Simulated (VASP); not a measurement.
# HgS (Metacinnabar) (F-43m) in VASP: further runs

The runs below take HgS (Metacinnabar) through single point, with PBE.

Everything below comes from runs of VASP 6.6.1. Logs are shortened: lines on timing, memory, paths and dates and some standing lists are left out, and cuts for length are marked.

### 1 The cell of the first run

It takes space group F-43m (No. 216, cubic). The conventional cell has a = 5.852 Å, b = 5.852 Å, c = 5.852 Å, α = 90.00°, β = 90.00°, γ = 90.00°. Within 3.3 Å of Hg (site symmetry -43m) lie 4 S at 2.53 Å. Within 3.3 Å of S (site symmetry -43m) lie 4 Hg at 2.53 Å.

### 2 Single point, PBE

INCAR

```
SYSTEM = HgS
PREC = Accurate
ENCUT = 500
EDIFF = 1E-6
ISMEAR = -1
SIGMA = 0.06
LREAL = .FALSE.
LASPH = .TRUE.
NELM = 120
ALGO = Normal
ISIF = 2
LWAVE = .FALSE.
LCHARG = .TRUE.
GGA = PE
LELF = .TRUE.
LVHAR = .TRUE.
NBANDS = 16
GGA_COMPAT = .FALSE.
```

KPOINTS

```
regular mesh
0
G
  3 3 3
  0 0 0
```

POSCAR

```
HgS
1.0
    0.0000000000      2.9258500000      2.9258500000
    2.9258500000      0.0000000000      2.9258500000
    2.9258500000      2.9258500000      0.0000000000
Hg S
1 1
Direct
    0.0000000000      0.0000000000      0.0000000000
    0.7500000000      0.7500000000      0.7500000000
```

Potentials or basis: VASP PAW PBE potentials, release 64 (Hg, S).

Command:

```sh
$ cat potpaw_PBE.64/Hg/POTCAR potpaw_PBE.64/S/POTCAR > POTCAR
$ mpirun -np 1 vasp_std > vasp.out
```

OUTCAR:

```text
SYSTEM = HgS
   PREC = Accurate
   ENCUT = 500
   EDIFF = 1E-6
   ISMEAR = -1
   LREAL = .FALSE.
   LASPH = .TRUE.
   NELM = 120
   ISIF = 2
   GGA = PE

 ion  position               nearest neighbor table
   1  0.000  0.000  0.000-   2 2.53   2 2.53   2 2.53   2 2.53
   2  0.750  0.750  0.750-   1 2.53   1 2.53   1 2.53   1 2.53

  LATTYP: Found a face centered cubic cell.
 ALAT       =     5.8517000000

  Lattice vectors:

 A1 = (   0.0000000000,   2.9258500000,   2.9258500000)
 A2 = (   2.9258500000,   0.0000000000,   2.9258500000)
 A3 = (   2.9258500000,   2.9258500000,   0.0000000000)

Analysis of symmetry for initial positions (statically):
=====================================================================
 Subroutine PRICEL returns:
 Original cell was already a primitive cell.

 Routine SETGRP: Setting up the symmetry group for a
 face centered cubic supercell.

 Subroutine GETGRP returns: Found 24 space group operations
 (whereof 24 operations were pure point group operations)
 out of a pool of 48 trial point group operations.

The static configuration has the point symmetry T_d .

Analysis of symmetry for dynamics (positions and initial velocities):
=====================================================================
 Subroutine PRICEL returns:
 Original cell was already a primitive cell.

 Routine SETGRP: Setting up the symmetry group for a
 face centered cubic supercell.

 Subroutine GETGRP returns: Found 24 space group operations
 (whereof 24 operations were pure point group operations)
 out of a pool of 48 trial point group operations.

The dynamic configuration has the point symmetry T_d .

 Subroutine INISYM returns: Found 24 space group operations
 (whereof 24 operations are pure point group operations),
 and found     1 'primitive' translations

----------------------------------------------------------------------------------------

                                     Primitive cell

  volume of cell :      50.0941

  direct lattice vectors                    reciprocal lattice vectors
     0.000000000  2.925850000  2.925850000    -0.170890510  0.170890510  0.170890510
     2.925850000  0.000000000  2.925850000     0.170890510 -0.170890510  0.170890510
     2.925850000  2.925850000  0.000000000     0.170890510  0.170890510 -0.170890510

  length of vectors
     4.137776751  4.137776751  4.137776751     0.295991047  0.295991047  0.295991047

  position of ions in fractional coordinates (direct lattice)
     0.000000000  0.000000000  0.000000000
     0.750000000  0.750000000  0.750000000

  ion indices of the primitive-cell ions
   primitive index   ion index
                 1           1
                 2           2

----------------------------------------------------------------------------------------

 KPOINTS: regular mesh

Automatic generation of k-mesh.
 Grid dimensions read from file:
 generate k-points for:    3    3    3

 Generating k-lattice:

  Cartesian coordinates                     Fractional coordinates (reciprocal lattice)
    -0.056963503  0.056963503  0.056963503     0.333333333  0.000000000  0.000000000
     0.056963503 -0.056963503  0.056963503     0.000000000  0.333333333  0.000000000
     0.056963503  0.056963503 -0.056963503     0.000000000  0.000000000  0.333333333

  Length of vectors
     0.098663682  0.098663682  0.098663682

  Shift w.r.t. Gamma in fractional coordinates (k-lattice)
     0.000000000  0.000000000  0.000000000

 Subroutine IBZKPT returns following result:
 ===========================================

 Found      4 irreducible k-points:

 Following reciprocal coordinates:
            Coordinates               Weight
  0.000000  0.000000  0.000000      1.000000
  0.333333  0.000000  0.000000      8.000000
  0.333333  0.333333  0.000000      6.000000
 -0.333333  0.333333  0.000000     12.000000
   k-points           NKPTS =      4   k-points in BZ     NKDIM =      4   number of bands    NBANDS=     16
   number of dos      NEDOS =    301   number of ions     NIONS =      2
   total plane-waves  NPLWV =  27000
   dimension x,y,z NGX =    30 NGY =   30 NGZ =   30
   dimension x,y,z NGXF=    60 NGYF=   60 NGZF=   60
   ions per type =               1   1
   NGX,Y,Z   is equivalent  to a cutoff of  12.05, 12.05, 12.05 a.u.
   NGXF,Y,Z  is equivalent  to a cutoff of  24.11, 24.11, 24.11 a.u.
 SYSTEM =  HgS
   PREC   = accura    normal or accurate (medium, high low for compatibility)
   ISTART =      0    job   : 0-new  1-cont  2-samecut
   ICHARG =      2    charge: 1-file 2-atom 10-const
   ISPIN  =      1    spin polarized calculation?
   LNONCOLLINEAR =      F non collinear calculations
   LSORBIT =      F    spin-orbit coupling
   LASPH  =      T    aspherical Exc in radial PAW
   ENCUT  =  500.0 eV  36.75 Ry    6.06 a.u.   7.54  7.54  7.54*2*pi/ulx,y,z
   NELM   =    120;   NELMIN=  2; NELMDL= -5     # of ELM steps
   EDIFF  = 0.1E-05   stopping-criterion for ELM
   LREAL  =      F    real-space projection
   EDIFFG = 0.1E-04   stopping-criterion for IOM
   NSW    =      0    number of steps for IOM
   IBRION =     -1    ionic relax: 0-MD 1-quasi-New 2-CG
   NFREE  =      0    steps in history (QN), initial steepest desc. (CG)
   ISIF   =      2    stress and relaxation
   ISYM   =      2    0-nonsym 1-usesym 2-fastsym
   POTIM  = 0.5000    time-step for ionic-motion
   TEBEG  =    0.0;   TEEND  =   0.0 temperature during run
   PSTRESS=    0.0 pullay stress
   NELECT =      18.0000    total number of electrons
   NUPDOWN=      -1.0000    fix difference up-down
   EMIN   =  10.00;   EMAX   =-10.00  energy-range for DOS
   EFERMI =   0.00;   METHOD = LEGACY
   ISMEAR =    -1;   SIGMA  =   0.06  broadening in eV -4-tet -1-fermi 0-gaus
   EFERMI_NEDOS =   21; number of points for ismear=-14 and -15
   IALGO  =     38    algorithm
   IMIX   =      4    mixing-type and parameters
     AMIX     =   0.40;   BMIX     =  1.00
     AMIX_MAG =   1.60;   BMIX_MAG =  1.00
  volume/ion in A,a.u.               =      25.05       169.03
  Fermi-wavevector in a.u.,A,eV,Ry     =   1.163868  2.199391 18.430288  1.354588
  Thomas-Fermi vector in A             =   2.300412
   LORBIT       =      0    0 simple, 1 ext, 2 COOP (PROOUT), +10 PAW based schemes
   GGA     = PE    functional components
   LHFCALC =     F    Hartree Fock is set to
   AEXX    =    0.0000 exact exchange contribution
   IVDW    =     0    specifies the selected vdW correction
   LEPSILON=     F    determine dielectric tensor
   LRPA    =     F    only Hartree local field effects (RPA)
 non-spin polarized calculation
  energy-cutoff  :      500.00
  volume of cell :       50.09
 maximum number of plane-waves:      1276
 NGX is ok and might be reduce to    30
   NGX = 15   NGY = 15   NGZ = 15

 number of electron      17.9999997 magnetization

 Free energy of the ion-electron system (eV)
  ---------------------------------------------------
  ext. energy  EPLUGINS =         0.00000000
  ---------------------------------------------------
  free energy    TOTEN  =        -4.30288586 eV

  energy without entropy =       -4.29438957  energy(sigma->0) =       -4.29863771

 E-fermi :   2.2329     XC(G=0):  -9.2752

 val. band max:        2.1913215031   @ k =   0.0000   0.0000   0.0000
 cond. band min:       3.7347635605   @ k =   0.3333   0.0000   0.0000
 fundamental gap:      1.5434420574
 Fermi energy:         2.2329302745

 k-point     1 :       0.0000    0.0000    0.0000
  band No.  band energies     occupation
      1     -11.0853      2.00000
      2      -4.9692      2.00000
      3      -4.9692      2.00000
      4      -4.9692      2.00000
      5      -4.0714      2.00000
      6      -4.0714      2.00000
[... 8 lines left out ...]
     15      13.7499      0.00000
     16      13.7499      0.00000

 k-point     2 :       0.3333    0.0000    0.0000
  band No.  band energies     occupation
      1     -10.6801      2.00000
      2      -4.8029      2.00000
      3      -4.8029      2.00000
      4      -4.5430      2.00000
      5      -4.0416      2.00000
      6      -4.0416      2.00000
[... 8 lines left out ...]
     15      13.1754      0.00000
     16      13.1754      0.00000

 k-point     3 :       0.3333    0.3333    0.0000
  band No.  band energies     occupation
      1     -10.5443      2.00000
      2      -4.8914      2.00000
      3      -4.5369      2.00000
      4      -4.5369      2.00000
      5      -4.0860      2.00000
      6      -3.9530      2.00000
[... 8 lines left out ...]
     15      13.7525      0.00000
     16      17.0434      0.00000

 k-point     4 :      -0.3333    0.3333    0.0000
  band No.  band energies     occupation
      1     -10.4034      2.00000
      2      -4.7078      2.00000
      3      -4.5320      2.00000
      4      -4.1693      2.00000
      5      -4.0339      2.00000
      6      -3.6217      2.00000
[... 8 lines left out ...]
     15      13.4633      0.00000
     16      16.1603      0.00000

------------------------ aborting loop because EDIFF is reached ----------------------------------------

  FORCE on cell =-STRESS in cart. coord.  units (eV):
  Direction    XX          YY          ZZ          XY          YZ          ZX
  --------------------------------------------------------------------------------------
  -------------------------------------------------------------------------------------
  Total        1.7502616      1.7502616      1.7502616      0.0000000     -0.0000000      0.0000000
  in kB       55.9792880     55.9792880     55.9792880      0.0000000     -0.0000000      0.0000000
  external PRESSURE =      55.9792880 kB  Pullay stress =       0.0000000 kB

 VOLUME and BASIS-vectors are now :
 -----------------------------------------------------------------------------
  energy-cutoff  :      500.00
  volume of cell :       50.09
      direct lattice vectors                 reciprocal lattice vectors
     0.000000000  2.925850000  2.925850000    -0.170890510  0.170890510  0.170890510
     2.925850000  0.000000000  2.925850000     0.170890510 -0.170890510  0.170890510
     2.925850000  2.925850000  0.000000000     0.170890510  0.170890510 -0.170890510

 POSITION                                       TOTAL-FORCE (eV/Angst)
 -----------------------------------------------------------------------------------
      0.00000      0.00000      0.00000         0.000000      0.000000      0.000000
      4.38877      4.38877      4.38877        -0.000000     -0.000000     -0.000000
 -----------------------------------------------------------------------------------
    total drift:                               -0.000000     -0.000000     -0.000000

  FREE ENERGIE OF THE ION-ELECTRON SYSTEM (eV)
  ---------------------------------------------------
  free  energy   TOTEN  =        -4.3028858598 eV

  energy  without entropy=       -4.2943895651  energy(sigma->0) =       -4.29863771
```

It took 5.3 s on 1 thread of Intel Xeon Platinum 8488C (Sapphire Rapids), shared host; peak memory 0.16 GiB.

What came out:

```yaml
Free_energy: -4.3029 eV
Pressure: 5.6 GPa
Band_gap_on_the_k_mesh: zero (filled and empty bands touch)
```

Caveat: the k points lie up to 0.62 Å⁻¹ apart; spin-orbit coupling is left out, which moves the levels of the heavy elements.

### 3 Single point, PBE

INCAR

```
SYSTEM = HgS
PREC = Accurate ; ENCUT = 500
EDIFF = 1E-6 ; ISMEAR = 0
SIGMA = 0.011 ; LREAL = .False.
LASPH = .True. ; NELM = 120
ALGO = Normal ; ISIF = 2
LWAVE = .False. ; LCHARG = .False.
GGA = PE ; NBANDS = 16
GGA_COMPAT = .False.
```

KPOINTS

```
Automatic mesh
0
Gamma
  8 8 8
  0 0 0
```

POSCAR is that of step 2.

Potentials or basis: VASP PAW PBE potentials, release 64 (Hg, S).

Command:

```sh
$ cat potpaw_PBE.64/Hg/POTCAR potpaw_PBE.64/S/POTCAR > POTCAR
$ mpirun -np 1 vasp_std > vasp.out
```

OUTCAR:

```text
SYSTEM = HgS
   PREC = Accurate
   ENCUT = 500
   EDIFF = 1E-6
   ISMEAR = 0
   LREAL = .False.
   LASPH = .True.
   NELM = 120
   ISIF = 2
   GGA = PE

 ion  position               nearest neighbor table
   1  0.000  0.000  0.000-   2 2.53   2 2.53   2 2.53   2 2.53
   2  0.750  0.750  0.750-   1 2.53   1 2.53   1 2.53   1 2.53

  LATTYP: Found a face centered cubic cell.
 ALAT       =     5.8517000000

  Lattice vectors:

 A1 = (   0.0000000000,   2.9258500000,   2.9258500000)
 A2 = (   2.9258500000,   0.0000000000,   2.9258500000)
 A3 = (   2.9258500000,   2.9258500000,   0.0000000000)

Analysis of symmetry for initial positions (statically):
=====================================================================
 Subroutine PRICEL returns:
 Original cell was already a primitive cell.

 Routine SETGRP: Setting up the symmetry group for a
 face centered cubic supercell.

 Subroutine GETGRP returns: Found 24 space group operations
 (whereof 24 operations were pure point group operations)
 out of a pool of 48 trial point group operations.

The static configuration has the point symmetry T_d .

Analysis of symmetry for dynamics (positions and initial velocities):
=====================================================================
 Subroutine PRICEL returns:
 Original cell was already a primitive cell.

 Routine SETGRP: Setting up the symmetry group for a
 face centered cubic supercell.

 Subroutine GETGRP returns: Found 24 space group operations
 (whereof 24 operations were pure point group operations)
 out of a pool of 48 trial point group operations.

The dynamic configuration has the point symmetry T_d .

 Subroutine INISYM returns: Found 24 space group operations
 (whereof 24 operations are pure point group operations),
 and found     1 'primitive' translations
[... 103 lines left out ...]
   POTIM  = 0.5000    time-step for ionic-motion
   TEBEG  =    0.0;   TEEND  =   0.0 temperature during run
   PSTRESS=    0.0 pullay stress
   NELECT =      18.0000    total number of electrons
   NUPDOWN=      -1.0000    fix difference up-down
   EMIN   =  10.00;   EMAX   =-10.00  energy-range for DOS
   EFERMI =   0.00;   METHOD = LEGACY
   ISMEAR =     0;   SIGMA  =   0.01  broadening in eV -4-tet -1-fermi 0-gaus
   EFERMI_NEDOS =   21; number of points for ismear=-14 and -15
   IALGO  =     38    algorithm
   IMIX   =      4    mixing-type and parameters
     AMIX     =   0.40;   BMIX     =  1.00
     AMIX_MAG =   1.60;   BMIX_MAG =  1.00
  volume/ion in A,a.u.               =      25.05       169.03
  Fermi-wavevector in a.u.,A,eV,Ry     =   1.163868  2.199391 18.430288  1.354588
  Thomas-Fermi vector in A             =   2.300412
   LORBIT       =      0    0 simple, 1 ext, 2 COOP (PROOUT), +10 PAW based schemes
   GGA     = PE    functional components
   LHFCALC =     F    Hartree Fock is set to
   AEXX    =    0.0000 exact exchange contribution
   IVDW    =     0    specifies the selected vdW correction
   LEPSILON=     F    determine dielectric tensor
   LRPA    =     F    only Hartree local field effects (RPA)
 non-spin polarized calculation
 Gauss-broadening in eV      SIGMA  =   0.01
  energy-cutoff  :      500.00
  volume of cell :       50.09
 maximum number of plane-waves:      1287
   NGX = 15   NGY = 15   NGZ = 15

 number of electron      17.9999997 magnetization

 Free energy of the ion-electron system (eV)
  ---------------------------------------------------
  ext. energy  EPLUGINS =         0.00000000
  ---------------------------------------------------
  free energy    TOTEN  =        -4.50122557 eV

  energy without entropy =       -4.50119243  energy(sigma->0) =       -4.50120900

 E-fermi :   2.1428     XC(G=0):  -9.2968

 val. band max:        2.1394229354   @ k =   0.0000   0.0000   0.0000
 cond. band min:       2.9423716031   @ k =   0.1250   0.0000   0.0000
 fundamental gap:      0.8029486678
 Fermi energy:         2.1427730427

 k-point     1 :       0.0000    0.0000    0.0000
  band No.  band energies     occupation
      1     -11.1496      2.00000
      2      -4.9669      2.00000
      3      -4.9669      2.00000
      4      -4.9669      2.00000
      5      -4.0535      2.00000
      6      -4.0535      2.00000
[... 433 lines left out ...]
      3      -4.6281      2.00000
      4      -4.1300      2.00000
      5      -4.0242      2.00000
      6      -3.5993      2.00000
[... 8 lines left out ...]
     15      14.0794      0.00000
     16      14.8412      0.00000

 [... further k-points ...]
[... 5 lines left out ...]
  --------------------------------------------------------------------------------------
  -------------------------------------------------------------------------------------
  Total        1.4311409      1.4311409      1.4311409     -0.0000000     -0.0000000      0.0000000
  in kB       45.7727287     45.7727287     45.7727287     -0.0000000     -0.0000000      0.0000000
  external PRESSURE =      45.7727287 kB  Pullay stress =       0.0000000 kB

 VOLUME and BASIS-vectors are now :
 -----------------------------------------------------------------------------
  energy-cutoff  :      500.00
  volume of cell :       50.09
      direct lattice vectors                 reciprocal lattice vectors
     0.000000000  2.925850000  2.925850000    -0.170890510  0.170890510  0.170890510
     2.925850000  0.000000000  2.925850000     0.170890510 -0.170890510  0.170890510
     2.925850000  2.925850000  0.000000000     0.170890510  0.170890510 -0.170890510

 POSITION                                       TOTAL-FORCE (eV/Angst)
 -----------------------------------------------------------------------------------
      0.00000      0.00000      0.00000        -0.000000     -0.000000     -0.000000
      4.38877      4.38877      4.38877         0.000000      0.000000      0.000000
 -----------------------------------------------------------------------------------
    total drift:                               -0.000000     -0.000000     -0.000000

  FREE ENERGIE OF THE ION-ELECTRON SYSTEM (eV)
  ---------------------------------------------------
  free  energy   TOTEN  =        -4.5012255680 eV

  energy  without entropy=       -4.5011924257  energy(sigma->0) =       -4.50120900
```

OSZICAR:

```text
N       E                     dE             d eps       ncg     rms          rms(c)
DAV:   1     0.112853320894E+03    0.11285E+03   -0.84163E+03   928   0.985E+02
DAV:   2    -0.716222291471E+00   -0.11357E+03   -0.10583E+03  1088   0.245E+02
DAV:   3    -0.492570795054E+01   -0.42095E+01   -0.41980E+01  1200   0.486E+01
DAV:   4    -0.495233229179E+01   -0.26624E-01   -0.26622E-01  1112   0.391E+00
DAV:   5    -0.495269137220E+01   -0.35908E-03   -0.35908E-03  1184   0.443E-01    0.107E+01
DAV:   6    -0.451265675846E+01    0.44003E+00   -0.72821E-01  1392   0.123E+01    0.819E+00
DAV:   7    -0.450333915190E+01    0.93176E-02   -0.16811E-01  1184   0.292E+00    0.361E+00
DAV:   8    -0.450143831074E+01    0.19008E-02   -0.18261E-02  1120   0.170E+00    0.264E-01
DAV:   9    -0.450117379358E+01    0.26452E-03   -0.19922E-03  1120   0.694E-01    0.674E-02
DAV:  10    -0.450119907502E+01   -0.25281E-04   -0.18724E-04  1120   0.151E-01    0.601E-02
DAV:  11    -0.450121893785E+01   -0.19863E-04   -0.32085E-05  1160   0.524E-02    0.250E-02
DAV:  12    -0.450122528324E+01   -0.63454E-05   -0.94269E-06  1032   0.225E-02    0.112E-02
DAV:  13    -0.450122556800E+01   -0.28476E-06   -0.45270E-07  1016   0.552E-03
   1 F= -.45012256E+01 E0= -.45012090E+01  d E =-.331423E-04
```

Wall time 17 s (1 thread of Intel Xeon Platinum 8488C (Sapphire Rapids), shared host); peak memory 0.17 GiB.

What came out:

- Free energy: -4.5012 eV
- Pressure: 4.6 GPa
- Band gap on the k mesh: zero (filled and empty bands touch)

Caveat: spin-orbit coupling is left out, which moves the levels of the heavy elements.
